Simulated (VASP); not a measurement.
Input of a VASP 6.6.1 run:

INCAR

```
ALGO     = Normal         # electronic algorithm
DIPOL    = 0.5 0.5 0.363
EDIFF    = 1E-7           # SCF threshold, eV
EDIFFG   = -0.025         # ionic threshold
ENCUT    = 520            # plane-wave cutoff, eV
GGA      = PE             # functional
GGA_COMPAT= F            
IBRION   = 2              # ionic algorithm
IDIPOL   = 3            
ISIF     = 2              # what is computed and relaxed
ISMEAR   = 0              # smearing method
KPAR     = 4            
LASPH    = T              # aspherical terms in the spheres
LCHARG   = F              # write CHGCAR
LDIPOL   = T            
LREAL    = F              # projectors in reciprocal space
LWAVE    = F              # write WAVECAR
NELM     = 120            # most SCF steps
NELMDL   = -8           
NELMIN   = 4            
NSW      = 36             # ionic steps
PREC     = Accurate       # precision mode
SIGMA    = 0.1            # smearing width, eV
```

Contents of KPOINTS:

```
k-points
0
Gamma
  9 6 1
```

File POSCAR:

```
Ti6C
1.0
    2.8319727860      0.0000000000      0.0000000000
    0.0000000000      4.5793473380      0.0000000000
    0.0000000000      0.0000000000     22.0506909065
Ti C
6 1
Selective dynamics
Direct
    0.5000000000      0.0000000000      0.1814002118  F F F
    0.0000000000      0.5000000000      0.2413504290  F F F
    0.5000000000      0.0000000000      0.3013006462  F F F
    0.5000000000      0.5000000000      0.3625816208  F F F
    0.0000000000      0.0000000000      0.4208167734  F F F
    0.5000000000      0.5000000000      0.4784743912  F F F
    0.5000000000      0.7000000000      0.5563324817  F F T
```

Potentials or basis: VASP PAW PBE potentials, release 64 (Ti_sv, C).

Command:

```console
$ cat potpaw_PBE.64/Ti_sv/POTCAR potpaw_PBE.64/C/POTCAR > POTCAR
$ mpirun -np 4 vasp_std > vasp.out
```

Task: Estimate the energy gained by relaxing.

Result: 14.3 meV/atom.

Task: Predict the band gap on the k mesh.

Result: Zero (bands 38 and 39 overlap by 0.24 eV).

Final structure:
```
Ti C
1.0
     2.83197    0.00000    0.00000
     0.00000    4.57935    0.00000
     0.00000    0.00000   22.05069
Ti C
6 1
Direct
  0.50000 0.00000 0.18140
  0.00000 0.50000 0.24135
  0.50000 0.00000 0.30130
  0.50000 0.50000 0.36258
  0.00000 0.00000 0.42082
  0.50000 0.50000 0.47847
  0.50000 0.70000 0.54992
```

Time and hardware: the PBE relaxation behind this (7 atoms in its input) needed 12 min of wall time on 4 MPI ranks of Intel Xeon Platinum 8175M (Skylake/Cascade Lake). The host was shared, so the time is rough.
